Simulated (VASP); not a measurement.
Wanted: the native input for a VASP 6.6.1 run.

```yaml
Task: single point
Functional: RPBE
Potentials_or_basis: VASP PAW PBE potentials, release 64 (Hg, Te)
Cutoff: 520 eV
k_mesh: 4 × 4 × 4
Occupations: fermi-dirac, width 0.05 eV
Spin: no spin polarisation
Dipole_correction: no
Further_INCAR_settings: ALGO = Normal; EDIFF = 1e-06; NBANDS = 16
```

The structure of HgTe lies in POSCAR:

```
HgTe
1.0
    0.0000000000      3.2145000000      3.2145000000
    3.2145000000      0.0000000000      3.2145000000
    3.2145000000      3.2145000000      0.0000000000
Hg Te
1 1
Direct
    0.0000000000      0.0000000000      0.0000000000
    0.7500000000      0.7500000000      0.7500000000
```

One way to write it, as run:

INCAR

```
SYSTEM = HgTe
ALGO     = Normal         ! electronic algorithm
EDIFF    = 1E-6           ! SCF threshold, eV
ENCUT    = 520            ! plane-wave cutoff, eV
GGA      = RP             ! functional
ISIF     = 2              ! what is computed and relaxed
ISMEAR   = -1             ! smearing method
LASPH    = .TRUE.         ! aspherical terms in the spheres
LCHARG   = .FALSE.        ! write CHGCAR
LREAL    = .FALSE.        ! projectors in reciprocal space
LWAVE    = .FALSE.        ! write WAVECAR
NBANDS   = 16             ! bands
NELM     = 80             ! most SCF steps
PREC     = Accurate       ! precision mode
SIGMA    = 0.05           ! smearing width, eV
```

KPOINTS

```
k-points
0
G
  4 4 4
  0 0 0
```

Potentials or basis: VASP PAW PBE potentials, release 64 (Hg, Te).

Command:

```sh
$ cat potpaw_PBE.64/Hg/POTCAR potpaw_PBE.64/Te/POTCAR > POTCAR
$ mpirun -np 1 vasp_std > vasp.out
```

It gave:

```json
{
  "Pressure": "6.8 GPa",
  "Band gap on the k mesh": "zero (filled and empty bands touch)"
}
```

Caveat: the k points lie up to 0.42 Å⁻¹ apart; semilocal functionals underestimate gaps, and a narrow one can read as zero; the PAW data sets were made with another functional, which shifts forces and pressure a little; spin-orbit coupling is left out, which moves the levels of the heavy elements.

It took 12 s on 1 thread of Intel(R) Xeon(R) Platinum 8259CL CPU @ 2.50GHz (Skylake/Cascade Lake), on a shared host, peak memory 0.2 GiB.
